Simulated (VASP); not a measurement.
# Mg2H3 (P-31m) in VASP: single point with PBE

Aim: the single point of Mg2H3 with PBE.

All numbers are computed with VASP 6.6.1; they aren't measurements. Logs are shortened: lines on timing, memory, paths and dates and some standing lists are left out, and cuts for length are marked.

### 1 The cell of the first run

The structure is trigonal, space group P-31m (No. 162). Conventional cell: a = 5.213 Å, b = 5.213 Å, c = 8.607 Å, α = 90.00°, β = 90.00°, γ = 120.00°. Within 2.6 Å of Mg (site symmetry 32) lie 6 H at 1.97 Å. Mg (site symmetry -3m) has 12 H at 3.79 to 4.84 Å and 2 Mg at 4.30 Å within 5.0 Å. Within 2.6 Å of Mg (site symmetry -3m) lie 6 H at 1.97 Å. Within 2.6 Å of H (site symmetry m) lie 3 Mg at 1.97 Å and 3 H at 2.55 to 2.56 Å.

### 2 Single point, PBE

Contents of INCAR:

```
PREC = Accurate ; ENCUT = 600
EDIFF = 1E-6 ; ISMEAR = 0
SIGMA = 0.02 ; LREAL = F
LASPH = T ; NELM = 120
ALGO = Normal ; ISIF = 2
LWAVE = F ; LCHARG = T
GGA = PE ; LELF = T
LVHAR = T ; NBANDS = 18
GGA_COMPAT = F
```

Contents of KPOINTS:

```
Automatic mesh
0
Gamma
  6 6 4
```

Contents of POSCAR:

```
Mg2H3
1.0
    5.2130561485      0.0000000000      0.0000000000
   -2.6065280742      4.5146390560      0.0000000000
    0.0000000000      0.0000000000      8.6068305054
Mg H
4 6
Direct
    0.3333333333      0.6666666667      0.0000000000
    0.6666666667      0.3333333333      0.0000000000
    0.0000000000      0.0000000000      0.5000000000
    0.0000000000      0.0000000000      0.0000000000
    0.3336078290      0.0000000000      0.1087420181
    0.0000000000      0.3336078290      0.1087420181
    0.6663921710      0.6663921710      0.1087420181
    0.0000000000      0.6663921710      0.8912579819
    0.6663921710      0.0000000000      0.8912579819
    0.3336078290      0.3336078290      0.8912579819
```

Potentials or basis: VASP PAW PBE potentials, release 64 (Mg, H).

Run with:

```sh
$ cat potpaw_PBE.64/Mg/POTCAR potpaw_PBE.64/H/POTCAR > POTCAR
$ mpirun -np 1 vasp_std > vasp.out
```

OUTCAR:

```text
PREC = Accurate
   ENCUT = 600
   EDIFF = 1E-6
   ISMEAR = 0
   LREAL = F
   LASPH = T
   NELM = 120
   ISIF = 2
   GGA = PE

 ion  position               nearest neighbor table
   1  0.333  0.667  0.000-   8 1.97   5 1.97   6 1.97   9 1.97   7 1.97  10 1.97   4 3.01   2 3.01
                             2 3.01   4 3.01   4 3.01   2 3.01
   2  0.667  0.333  0.000-   6 1.97   9 1.97   8 1.97   5 1.97  10 1.97   7 1.97   4 3.01   1 3.01
                             1 3.01   4 3.01   4 3.01   1 3.01
   3  0.000  0.000  0.500-
   4  0.000  0.000  0.000-   5 1.97   9 1.97   8 1.97   6 1.97   7 1.97  10 1.97   1 3.01   2 3.01
                             2 3.01   1 3.01   2 3.01   1 3.01
   5  0.334  0.000  0.109-   1 1.97   2 1.97   4 1.97
   6  0.000  0.334  0.109-   2 1.97   1 1.97   4 1.97
   7  0.666  0.666  0.109-   1 1.97   2 1.97   4 1.97
   8  0.000  0.666  0.891-   1 1.97   2 1.97   4 1.97
   9  0.666  0.000  0.891-   2 1.97   1 1.97   4 1.97
  10  0.334  0.334  0.891-   2 1.97   1 1.97   4 1.97

  LATTYP: Found a hexagonal cell.
 ALAT       =     5.2130561485
 C/A-ratio  =     1.6510143494

  Lattice vectors:

 A1 = (   5.2130561485,   0.0000000000,   0.0000000000)
 A2 = (  -2.6065280742,   4.5146390560,   0.0000000000)
 A3 = (   0.0000000000,   0.0000000000,   8.6068305054)

Analysis of symmetry for initial positions (statically):
=====================================================================
 Subroutine PRICEL returns:
 Original cell was already a primitive cell.

 Routine SETGRP: Setting up the symmetry group for a
 hexagonal supercell.

 Subroutine GETGRP returns: Found 12 space group operations
 (whereof 12 operations were pure point group operations)
 out of a pool of 24 trial point group operations.

The static configuration has the point symmetry D_3d.

Analysis of symmetry for dynamics (positions and initial velocities):
=====================================================================
 Subroutine PRICEL returns:
 Original cell was already a primitive cell.

 Routine SETGRP: Setting up the symmetry group for a
 hexagonal supercell.

 Subroutine GETGRP returns: Found 12 space group operations
 (whereof 12 operations were pure point group operations)
 out of a pool of 24 trial point group operations.

The dynamic configuration has the point symmetry D_3d.

 Subroutine INISYM returns: Found 12 space group operations
 (whereof 12 operations are pure point group operations),
 and found     1 'primitive' translations

----------------------------------------------------------------------------------------

                                     Primitive cell

  volume of cell :     202.5623

  direct lattice vectors                    reciprocal lattice vectors
     5.213056148  0.000000000  0.000000000     0.191826056  0.110750825  0.000000000
    -2.606528074  4.514639056  0.000000000     0.000000000  0.221501650  0.000000000
     0.000000000  0.000000000  8.606830505     0.000000000  0.000000000  0.116186789

  length of vectors
     5.213056148  5.213056149  8.606830505     0.221501650  0.221501650  0.116186789

  position of ions in fractional coordinates (direct lattice)
     0.333333333  0.666666667  0.000000000
     0.666666667  0.333333333  0.000000000
     0.000000000  0.000000000  0.500000000
     0.000000000  0.000000000  0.000000000
     0.333607829  0.000000000  0.108742018
     0.000000000  0.333607829  0.108742018
     0.666392171  0.666392171  0.108742018
     0.000000000  0.666392171  0.891257982
     0.666392171  0.000000000  0.891257982
     0.333607829  0.333607829  0.891257982

  ion indices of the primitive-cell ions
   primitive index   ion index
                 1           1
                 2           2
                 3           3
                 4           4
                 5           5
                 6           6
                 7           7
                 8           8
                 9           9
                10          10

----------------------------------------------------------------------------------------

 KPOINTS: Automatic mesh

Automatic generation of k-mesh.
 Grid dimensions read from file:
 generate k-points for:    6    6    4

 Generating k-lattice:

  Cartesian coordinates                     Fractional coordinates (reciprocal lattice)
     0.031971009  0.018458471  0.000000000     0.166666667 -0.000000000  0.000000000
     0.000000000  0.036916942  0.000000000     0.000000000  0.166666667  0.000000000
     0.000000000  0.000000000  0.029046697     0.000000000  0.000000000  0.250000000

  Length of vectors
     0.036916942  0.036916942  0.029046697

  Shift w.r.t. Gamma in fractional coordinates (k-lattice)
     0.000000000  0.000000000  0.000000000

 Subroutine IBZKPT returns following result:
 ===========================================

 Found     24 irreducible k-points:

 Following reciprocal coordinates:
            Coordinates               Weight
  0.000000  0.000000  0.000000      1.000000
  0.166667 -0.000000  0.000000      6.000000
  0.333333 -0.000000  0.000000      6.000000
  0.500000 -0.000000  0.000000      3.000000
  0.166667  0.166667  0.000000      6.000000
  0.333333  0.166667  0.000000     12.000000
[... 16 lines left out ...]
  0.333333  0.166667  0.500000     12.000000
  0.333333  0.333333  0.500000      2.000000
   k-points           NKPTS =     24   k-points in BZ     NKDIM =     24   number of bands    NBANDS=     18
   number of dos      NEDOS =    301   number of ions     NIONS =     10
   total plane-waves  NPLWV = 123480
   dimension x,y,z NGX =    42 NGY =   42 NGZ =   70
   dimension x,y,z NGXF=    84 NGYF=   84 NGZF=  140
   ions per type =               4   6
   NGX,Y,Z   is equivalent  to a cutoff of  13.39, 13.39, 13.52 a.u.
   NGXF,Y,Z  is equivalent  to a cutoff of  26.79, 26.79, 27.04 a.u.
 SYSTEM =  unknown system
   PREC   = accura    normal or accurate (medium, high low for compatibility)
   ISTART =      0    job   : 0-new  1-cont  2-samecut
   ICHARG =      2    charge: 1-file 2-atom 10-const
   ISPIN  =      1    spin polarized calculation?
   LNONCOLLINEAR =      F non collinear calculations
   LSORBIT =      F    spin-orbit coupling
   LASPH  =      T    aspherical Exc in radial PAW
   ENCUT  =  600.0 eV  44.10 Ry    6.64 a.u.  10.41 10.41 17.19*2*pi/ulx,y,z
   NELM   =    120;   NELMIN=  2; NELMDL= -5     # of ELM steps
   EDIFF  = 0.1E-05   stopping-criterion for ELM
   LREAL  =      F    real-space projection
   EDIFFG = 0.1E-04   stopping-criterion for IOM
   NSW    =      0    number of steps for IOM
   IBRION =     -1    ionic relax: 0-MD 1-quasi-New 2-CG
   NFREE  =      0    steps in history (QN), initial steepest desc. (CG)
   ISIF   =      2    stress and relaxation
   ISYM   =      2    0-nonsym 1-usesym 2-fastsym
   POTIM  = 0.5000    time-step for ionic-motion
   TEBEG  =    0.0;   TEEND  =   0.0 temperature during run
   PSTRESS=    0.0 pullay stress
   NELECT =      14.0000    total number of electrons
   NUPDOWN=      -1.0000    fix difference up-down
   EMIN   =  10.00;   EMAX   =-10.00  energy-range for DOS
   EFERMI =   0.00;   METHOD = LEGACY
   ISMEAR =     0;   SIGMA  =   0.02  broadening in eV -4-tet -1-fermi 0-gaus
   EFERMI_NEDOS =   21; number of points for ismear=-14 and -15
   IALGO  =     38    algorithm
   IMIX   =      4    mixing-type and parameters
     AMIX     =   0.40;   BMIX     =  1.00
     AMIX_MAG =   1.60;   BMIX_MAG =  1.00
  volume/ion in A,a.u.               =      20.26       136.70
  Fermi-wavevector in a.u.,A,eV,Ry     =   0.671838  1.269590  6.141213  0.451366
  Thomas-Fermi vector in A             =   1.747778
   LORBIT       =      0    0 simple, 1 ext, 2 COOP (PROOUT), +10 PAW based schemes
   GGA     = PE    functional components
   LHFCALC =     F    Hartree Fock is set to
   AEXX    =    0.0000 exact exchange contribution
   IVDW    =     0    specifies the selected vdW correction
   LEPSILON=     F    determine dielectric tensor
   LRPA    =     F    only Hartree local field effects (RPA)
 non-spin polarized calculation
 Gauss-broadening in eV      SIGMA  =   0.02
  energy-cutoff  :      600.00
  volume of cell :      202.56
 maximum number of plane-waves:      6814
 NGX is ok and might be reduce to    42

 number of electron      13.9999997 magnetization

 Free energy of the ion-electron system (eV)
  ---------------------------------------------------
  ext. energy  EPLUGINS =         0.00000000
  ---------------------------------------------------
  free energy    TOTEN  =       -26.06961872 eV

  energy without entropy =      -26.06961872  energy(sigma->0) =      -26.06961872

 E-fermi :  -0.6071     XC(G=0):  -6.1967

 val. band max:       -0.7125902202   @ k =   0.3333   0.3333   0.5000
 cond. band min:       1.0038130689   @ k =   0.5000  -0.0000   0.0000
 fundamental gap:      1.7164032891
 Fermi energy:        -0.6070731399

 k-point     1 :       0.0000    0.0000    0.0000
  band No.  band energies     occupation
      1      -8.8580      2.00000
      2      -4.7617      2.00000
      3      -4.1184      2.00000
      4      -4.1184      2.00000
      5      -4.1168      2.00000
      6      -4.1168      2.00000
[... 10 lines left out ...]
     17       4.1854      0.00000
     18       5.1481      0.00000

 k-point     2 :       0.1667   -0.0000    0.0000
  band No.  band energies     occupation
      1      -8.6753      2.00000
      2      -5.0046      2.00000
      3      -4.6895      2.00000
      4      -4.6264      2.00000
      5      -3.8023      2.00000
      6      -3.5666      2.00000
[... 10 lines left out ...]
     17       4.6874      0.00000
     18       6.0166      0.00000

 k-point     3 :       0.3333   -0.0000    0.0000
  band No.  band energies     occupation
      1      -8.1371      2.00000
      2      -6.1742      2.00000
      3      -5.0811      2.00000
      4      -4.2498      2.00000
      5      -3.8381      2.00000
      6      -3.4021      2.00000
[... 10 lines left out ...]
     17       5.7156      0.00000
     18       5.9414      0.00000

 k-point     4 :       0.5000   -0.0000    0.0000
  band No.  band energies     occupation
      1      -7.2832      2.00000
      2      -7.2716      2.00000
      3      -5.2179      2.00000
      4      -3.8876      2.00000
      5      -3.7697      2.00000
      6      -3.7215      2.00000
[... 375 lines left out ...]
      4      -4.4226      2.00000
      5      -3.5220      2.00000
      6      -3.5097      2.00000
[... 10 lines left out ...]
     17       5.4948      0.00000
     18       5.6933      0.00000

 k-point    23 :       0.3333    0.1667    0.5000
  band No.  band energies     occupation
      1      -7.6132      2.00000
      2      -6.6315      2.00000
      3      -5.7884      2.00000
      4      -3.9713      2.00000
      5      -3.5897      2.00000
      6      -3.5318      2.00000
[... 10 lines left out ...]
     17       5.4139      0.00000
     18       6.5033      0.00000

 k-point    24 :       0.3333    0.3333    0.5000
  band No.  band energies     occupation
      1      -6.7999      2.00000
      2      -6.7869      2.00000
      3      -6.7869      2.00000
      4      -3.6624      2.00000
      5      -3.5792      2.00000
      6      -3.5792      2.00000
[... 10 lines left out ...]
     17       5.1165      0.00000
     18       5.1165      0.00000

------------------------ aborting loop because EDIFF is reached ----------------------------------------

  FORCE on cell =-STRESS in cart. coord.  units (eV):
  Direction    XX          YY          ZZ          XY          YZ          ZX
  --------------------------------------------------------------------------------------
  -------------------------------------------------------------------------------------
  Total       -0.1244739     -0.1244739      0.0163234     -0.0000000      0.0000000     -0.0000000
  in kB       -0.9845332     -0.9845332      0.1291109     -0.0000000      0.0000000     -0.0000000
  external PRESSURE =      -0.6133185 kB  Pullay stress =       0.0000000 kB

 VOLUME and BASIS-vectors are now :
 -----------------------------------------------------------------------------
  energy-cutoff  :      600.00
  volume of cell :      202.56
      direct lattice vectors                 reciprocal lattice vectors
     5.213056148  0.000000000  0.000000000     0.191826056  0.110750825  0.000000000
    -2.606528074  4.514639056  0.000000000     0.000000000  0.221501650  0.000000000
     0.000000000  0.000000000  8.606830505     0.000000000  0.000000000  0.116186789

 POSITION                                       TOTAL-FORCE (eV/Angst)
 -----------------------------------------------------------------------------------
     -0.00000      3.00976      0.00000        -0.000000      0.000000      0.000000
      2.60653      1.50488      0.00000        -0.000000      0.000000     -0.000000
      0.00000      0.00000      4.30342        -0.000000      0.000000      0.000000
      0.00000      0.00000      0.00000        -0.000000      0.000000      0.000000
      1.73912      0.00000      0.93592        -0.000919      0.000000     -0.003593
     -0.86956      1.50612      0.93592         0.000459     -0.000795     -0.003593
      1.73697      3.00852      0.93592         0.000459      0.000795     -0.003593
     -1.73697      3.00852      7.67091        -0.000459      0.000795      0.003593
      3.47394      0.00000      7.67091         0.000919      0.000000      0.003593
      0.86956      1.50612      7.67091        -0.000459     -0.000795      0.003593
 -----------------------------------------------------------------------------------
    total drift:                                0.000000     -0.000000      0.000000

  FREE ENERGIE OF THE ION-ELECTRON SYSTEM (eV)
  ---------------------------------------------------
  free  energy   TOTEN  =       -26.0696187161 eV

  energy  without entropy=      -26.0696187161  energy(sigma->0) =      -26.06961872
```

Run time: 2.6 min. Hardware: 1 thread of Intel Xeon (Emerald Rapids), shared host; peak memory 0.39 GiB.

What came out:

- Free energy: -26.0696 eV
- Pressure: -0.1 GPa
- Largest force: 0.004 eV/Å
- Band gap on the k mesh: 1.72 eV (least direct gap 1.96 eV)

Forces in eV/Å, atoms in the order of the input:
```
Mg   0.000  0.000  0.000
Mg   0.000  0.000  0.000
Mg   0.000  0.000  0.000
Mg   0.000  0.000  0.000
H   -0.001  0.000 -0.004
H    0.000 -0.001 -0.004
H    0.000  0.001 -0.004
H    0.000  0.001  0.004
H    0.001  0.000  0.004
H    0.000 -0.001  0.004
```
